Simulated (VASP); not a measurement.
# As (P6/mmm) in VASP: relaxation of cell and atoms with PBE

Aim: the relaxation of cell and atoms of As with PBE.

All numbers are computed with VASP 6.6.1; they aren't measurements. Logs are shortened: lines on timing, memory, paths and dates and some standing lists are left out, and cuts for length are marked.

### 1 The cell of the first run

The structure is hexagonal, space group P6/mmm (No. 191). Conventional cell: a = 7.787 Å, b = 7.787 Å, c = 3.964 Å, α = 90.00°, β = 90.00°, γ = 120.00°. As (site symmetry mm2) has 6 As at 2.52 to 3.42 Å within 3.5 Å. Within 3.7 Å of As (site symmetry -6m2) lie 6 As at 2.80 Å.

The cell was generated, and may not be a known phase.

### 2 Relaxation of cell and atoms, PBE

File INCAR:

```
ALGO = Normal
EDIFF = 1E-6
EDIFFG = -0.01
ENCUT = 600
GGA = PE
IBRION = 2
ISIF = 3
ISMEAR = 0
LASPH = True
LCHARG = False
LREAL = False
LWAVE = False
NELM = 100
NSW = 100
PREC = Accurate
SIGMA = 0.1
```

File KPOINTS:

```
k-points
0
Gamma
  6 6 10
```

File POSCAR:

```
As
1.0
    7.7865501881      0.0000000000      0.0000000000
   -3.8932750941      6.7433502708      0.0000000000
    0.0000000000      0.0000000000      3.9639618720
As
8
Direct
    0.8128652911      0.1871347089      0.5000000000
    0.8128652911      0.6257305822      0.5000000000
    0.3742694178      0.1871347089      0.5000000000
    0.1871347089      0.8128652911      0.5000000000
    0.1871347089      0.3742694178      0.5000000000
    0.6257305822      0.8128652911      0.5000000000
    0.3333333333      0.6666666667      0.0000000000
    0.6666666667      0.3333333333      0.0000000000
```

Potentials or basis: VASP PAW PBE potentials, release 64 (As).

Launch:

```console
cat potpaw_PBE.64/As/POTCAR > POTCAR
mpirun -np 1 vasp_std > vasp.out
```

OUTCAR:

```text
EDIFF = 1E-6
   EDIFFG = -0.01
   ENCUT = 600
   GGA = PE
   IBRION = 2
   ISIF = 3
   ISMEAR = 0
   LASPH = True
   LREAL = False
   NELM = 100
   NSW = 100
   PREC = Accurate

 ion  position               nearest neighbor table
   1  0.813  0.187  0.500-   5 2.52   6 2.52   8 2.80   8 2.80
   2  0.813  0.626  0.500-   4 2.52   6 2.52   8 2.80   8 2.80
   3  0.374  0.187  0.500-   5 2.52   4 2.52   8 2.80   8 2.80
   4  0.187  0.813  0.500-   2 2.52   3 2.52   7 2.80   7 2.80
   5  0.187  0.374  0.500-   1 2.52   3 2.52   7 2.80   7 2.80
   6  0.626  0.813  0.500-   2 2.52   1 2.52   7 2.80   7 2.80
   7  0.333  0.667  0.000-   4 2.80   4 2.80   6 2.80   6 2.80   5 2.80   5 2.80
   8  0.667  0.333  0.000-   1 2.80   1 2.80   3 2.80   3 2.80   2 2.80   2 2.80

  LATTYP: Found a hexagonal cell.
 ALAT       =     7.7865501881
 C/A-ratio  =     0.5090780610

  Lattice vectors:

 A1 = (   7.7865501881,   0.0000000000,   0.0000000000)
 A2 = (  -3.8932750941,   6.7433502708,   0.0000000000)
 A3 = (   0.0000000000,   0.0000000000,   3.9639618720)

Analysis of symmetry for initial positions (statically):
=====================================================================
 Subroutine PRICEL returns:
 Original cell was already a primitive cell.

 Routine SETGRP: Setting up the symmetry group for a
 hexagonal supercell.

 Subroutine GETGRP returns: Found 24 space group operations
 (whereof 24 operations were pure point group operations)
 out of a pool of 24 trial point group operations.

The static configuration has the point symmetry D_6h.

Analysis of symmetry for dynamics (positions and initial velocities):
=====================================================================
 Subroutine PRICEL returns:
 Original cell was already a primitive cell.

 Routine SETGRP: Setting up the symmetry group for a
 hexagonal supercell.

 Subroutine GETGRP returns: Found 24 space group operations
 (whereof 24 operations were pure point group operations)
 out of a pool of 24 trial point group operations.

The dynamic configuration has the point symmetry D_6h.

 Subroutine INISYM returns: Found 24 space group operations
 (whereof 24 operations are pure point group operations),
 and found     1 'primitive' translations

----------------------------------------------------------------------------------------

[... 112 lines left out ...]
   POTIM  = 0.5000    time-step for ionic-motion
   TEBEG  =    0.0;   TEEND  =   0.0 temperature during run
   PSTRESS=    0.0 pullay stress
   NELECT =      40.0000    total number of electrons
   NUPDOWN=      -1.0000    fix difference up-down
   EMIN   =  10.00;   EMAX   =-10.00  energy-range for DOS
   EFERMI =   0.00;   METHOD = LEGACY
   ISMEAR =     0;   SIGMA  =   0.10  broadening in eV -4-tet -1-fermi 0-gaus
   EFERMI_NEDOS =   21; number of points for ismear=-14 and -15
   IALGO  =     38    algorithm
   IMIX   =      4    mixing-type and parameters
     AMIX     =   0.40;   BMIX     =  1.00
     AMIX_MAG =   1.60;   BMIX_MAG =  1.00
  volume/ion in A,a.u.               =      26.02       175.57
  Fermi-wavevector in a.u.,A,eV,Ry     =   0.944738  1.785296 12.143607  0.892530
  Thomas-Fermi vector in A             =   2.072572
   LORBIT       =      0    0 simple, 1 ext, 2 COOP (PROOUT), +10 PAW based schemes
   GGA     = PE    functional components
   LHFCALC =     F    Hartree Fock is set to
   AEXX    =    0.0000 exact exchange contribution
   IVDW    =     0    specifies the selected vdW correction
   LEPSILON=     F    determine dielectric tensor
   LRPA    =     F    only Hartree local field effects (RPA)
 conjugate gradient relaxation of ions
 non-spin polarized calculation
 Gauss-broadening in eV      SIGMA  =   0.10
  energy-cutoff  :      600.00
  volume of cell :      208.14
 maximum number of plane-waves:      6996
 NGX is ok and might be reduce to    64

--------------------------------------- Ionic step        1  -------------------------------------------

 number of electron      39.9999995 magnetization

 Free energy of the ion-electron system (eV)
  ---------------------------------------------------
  ext. energy  EPLUGINS =         0.00000000
  ---------------------------------------------------
  free energy    TOTEN  =       -35.27099904 eV

  energy without entropy =      -35.26197340  energy(sigma->0) =      -35.26648622

------------------------ aborting loop because EDIFF is reached ----------------------------------------

  FORCE on cell =-STRESS in cart. coord.  units (eV):
  Direction    XX          YY          ZZ          XY          YZ          ZX
  --------------------------------------------------------------------------------------
  -------------------------------------------------------------------------------------
  Total        0.1757396      0.1757396      0.1186897     -0.0000000      0.0000000      0.0000000
  in kB        1.3527884      1.3527884      0.9136360     -0.0000000      0.0000000      0.0000000
  external PRESSURE =       1.2064043 kB  Pullay stress =       0.0000000 kB
[... 113 lines left out ...]
--------------------------------------- Ionic step        4  -------------------------------------------

 number of electron      39.9999995 magnetization

 Free energy of the ion-electron system (eV)
  ---------------------------------------------------
  ext. energy  EPLUGINS =         0.00000000
  ---------------------------------------------------
  free energy    TOTEN  =       -35.27137613 eV

  energy without entropy =      -35.26232719  energy(sigma->0) =      -35.26685166

 E-fermi :   3.8089     XC(G=0):  -8.9787

 val. band max:        3.8016397111   @ k =   0.5000   0.0000   0.5000
 cond. band min:       3.8322073265   @ k =   0.3333   0.1667   0.5000
 fundamental gap:      0.0305676155
 Fermi energy:         3.8088608787

 k-point     1 :       0.0000    0.0000    0.0000
  band No.  band energies     occupation
      1     -10.4445      2.00000
      2      -8.8501      2.00000
      3      -8.2243      2.00000
      4      -8.2243      2.00000
      5      -6.7232      2.00000
      6      -6.7232      2.00000
[... 661 lines left out ...]
     24       4.9274      0.00000
     25       5.1922      0.00000

 [... further k-points ...]

------------------------ aborting loop because EDIFF is reached ----------------------------------------

  FORCE on cell =-STRESS in cart. coord.  units (eV):
  Direction    XX          YY          ZZ          XY          YZ          ZX
  --------------------------------------------------------------------------------------
  -------------------------------------------------------------------------------------
  Total       -0.0449199     -0.0449199      0.0317755      0.0000000     -0.0000000     -0.0000000
  in kB       -0.3449818     -0.3449818      0.2440335      0.0000000     -0.0000000     -0.0000000
  external PRESSURE =      -0.1486434 kB  Pullay stress =       0.0000000 kB
[... 23 lines left out ...]
  FREE ENERGIE OF THE ION-ELECTRON SYSTEM (eV)
  ---------------------------------------------------
  free  energy   TOTEN  =       -35.2713761295 eV

  energy  without entropy=      -35.2623271929  energy(sigma->0) =      -35.26685166

 reached required accuracy - stopping structural energy minimisation
```

CONTCAR:

```text
As
   1.00000000000000
     7.7925721857133254   -0.0000000000000446   -0.0000000000000000
    -3.8962860929067400    6.7485654737148373    0.0000000000000000
    -0.0000000000000000    0.0000000000000000    3.9669850150356618
  As
     8
Direct
     0.8127105361695751    0.1872894638304249    0.5000000000000000
     0.8127105361695751    0.6254210723391432    0.5000000000000000
     0.3745789276608568    0.1872894638304249    0.5000000000000000
     0.1872894638304249    0.8127105361695751    0.5000000000000000
     0.1872894638304249    0.3745789276608568    0.5000000000000000
     0.6254210723391432    0.8127105361695751    0.5000000000000000
     0.3333333332999970    0.6666666667000030    1.0000000000000000
     0.6666666667000030    0.3333333332999970    0.0000000000000000

  0.00000000E+00  0.00000000E+00  0.00000000E+00
  0.00000000E+00  0.00000000E+00  0.00000000E+00
  0.00000000E+00  0.00000000E+00  0.00000000E+00
  0.00000000E+00  0.00000000E+00  0.00000000E+00
  0.00000000E+00  0.00000000E+00  0.00000000E+00
  0.00000000E+00  0.00000000E+00  0.00000000E+00
  0.00000000E+00  0.00000000E+00  0.00000000E+00
  0.00000000E+00  0.00000000E+00  0.00000000E+00
```

Run time: 11 min. Hardware: 1 thread of Intel Xeon 6975P-C (Granite Rapids), shared host; peak memory 0.48 GiB.

What came out:

```yaml
Free_energy: -35.2714 eV
Relaxed_volume: 26.08 Å³/atom
Relaxed_cell: a = 7.793 Å, b = 7.793 Å, c = 3.967 Å, α = 90.00°, β = 90.00°, γ = 120.00°
Space_group_after_relaxing_to_0.1_Å: P6/mmm (No. 191)
Energy_gained_by_relaxing: 0.0 meV/atom
Ionic_steps: 4
Pressure_after_relaxing: 0.0 GPa
Largest_force_after_relaxing: 0.009 eV/Å
Band_gap_on_the_k_mesh: zero (bands 20 and 21 overlap by 0.65 eV)
```

Forces on the atoms (eV/Å):
```
As  -0.008  0.005  0.000
As   0.000 -0.009  0.000
As   0.008  0.005  0.000
As   0.008 -0.005  0.000
As   0.000  0.009  0.000
As  -0.008 -0.005  0.000
As   0.000  0.000  0.000
As   0.000  0.000  0.000
```

Step by step:
```tsv
step	energy change (eV)	largest force (eV/Å)	pressure (GPa)	volume (Å³)
1	0.0000	0.0274	0.12	208.14
2	-0.0003	0.0136	-0.04	208.73
3	-0.0003	0.0149	-0.03	208.67
4	-0.0004	0.0092	-0.01	208.62
```

Final structure:
```yaml
crystal:
  lattice:
    - [7.79257, 0.00000, 0.00000]
    - [-3.89629, 6.74857, 0.00000]
    - [0.00000, 0.00000, 3.96699]
  atoms:
    - { symbol: As, position: [0.81271, 0.18729, 0.50000] }
    - { symbol: As, position: [0.81271, 0.62542, 0.50000] }
    - { symbol: As, position: [0.37458, 0.18729, 0.50000] }
    - { symbol: As, position: [0.18729, 0.81271, 0.50000] }
    - { symbol: As, position: [0.18729, 0.37458, 0.50000] }
    - { symbol: As, position: [0.62542, 0.81271, 0.50000] }
    - { symbol: As, position: [0.33333, 0.66667, 0.00000] }
    - { symbol: As, position: [0.66667, 0.33333, 0.00000] }
```

The gap in the log of VASP goes by the Fermi energy; the results here count the filled bands.